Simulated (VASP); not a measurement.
A run of VASP 6.6.1 is set up as follows.

File INCAR:

```
PREC     = Accurate       # precision mode
ENCUT    = 500            # plane-wave cutoff, eV
EDIFF    = 1E-7           # SCF threshold, eV
ISMEAR   = 0              # smearing method
SIGMA    = 0.2            # smearing width, eV
LREAL    = False          # projectors in reciprocal space
LASPH    = True           # aspherical terms in the spheres
NELM     = 120            # most SCF steps
ALGO     = Normal         # electronic algorithm
ISIF     = 3              # what is computed and relaxed
LWAVE    = False          # write WAVECAR
LCHARG   = False          # write CHGCAR
GGA      = PE             # functional
IBRION   = 2              # ionic algorithm
NSW      = 36             # ionic steps
EDIFFG   = -0.08          # ionic threshold
GGA_COMPAT= False        
NELMIN   = 4
```

The input KPOINTS:

```
Automatic mesh
0
Gamma
  3 4 4
```

File POSCAR:

```
Si4Mo
1.0
    5.2932574100      0.0000000000      0.0000000000
    0.0000000000      3.8777756000      2.2209036100
    0.0000000000     -3.8777756000      2.2209036100
Si Mo
4 1
Direct
    0.1782852400      0.2577596000      0.6305504500
    0.8217147600      0.6305504500      0.2577596000
    0.1782852400      0.6305504500      0.2577596000
    0.8217147600      0.2577596000      0.6305504500
    0.5000000000      0.8753615000      0.8753615000
```

Potentials or basis: VASP PAW PBE potentials, release 64 (Si, Mo_sv).

Run with:

```sh
$ cat potpaw_PBE.64/Si/POTCAR potpaw_PBE.64/Mo_sv/POTCAR > POTCAR
$ mpirun -np 1 vasp_std > vasp.out
```

**Question.** What does it give for the space group after relaxing (to 0.1 Å)?

**Answer.** Amm2 (No. 38).

**Question.** Estimate the band gap on the k mesh.

**Answer.** Zero (bands 15 and 16 overlap by 0.21 eV).

**Question.** Predict the relaxed cell.

**Answer.** a = 4.938 Å, b = 4.196 Å, c = 4.196 Å, α = 114.46°, β = 90.00°, γ = 90.00°.

Final structure:
```cif
data_structure
_symmetry_space_group_name_H-M 'P 1'
_symmetry_Int_Tables_number 1
_cell_length_a 4.9383
_cell_length_b 4.1960
_cell_length_c 4.1960
_cell_angle_alpha 114.462
_cell_angle_beta 90.000
_cell_angle_gamma 90.000
_cell_volume 79.14
loop_
_atom_site_label
_atom_site_type_symbol
_atom_site_fract_x
_atom_site_fract_y
_atom_site_fract_z
_atom_site_occupancy
Si1 Si 0.24290 0.27105 0.62448 1
Si2 Si 0.75710 0.62448 0.27105 1
Si3 Si 0.24290 0.62448 0.27105 1
Si4 Si 0.75710 0.27105 0.62448 1
Mo1 Mo 0.50000 0.86092 0.86092 1
```

Caveat: the k points lie up to 0.42 Å⁻¹ apart in the final cell.

Time and hardware: the PBE cell relaxation behind this (5 atoms in its input) took 8.1 min (wall time) on one MPI rank of Intel Xeon 8481C. The host was shared, so the time is rough.
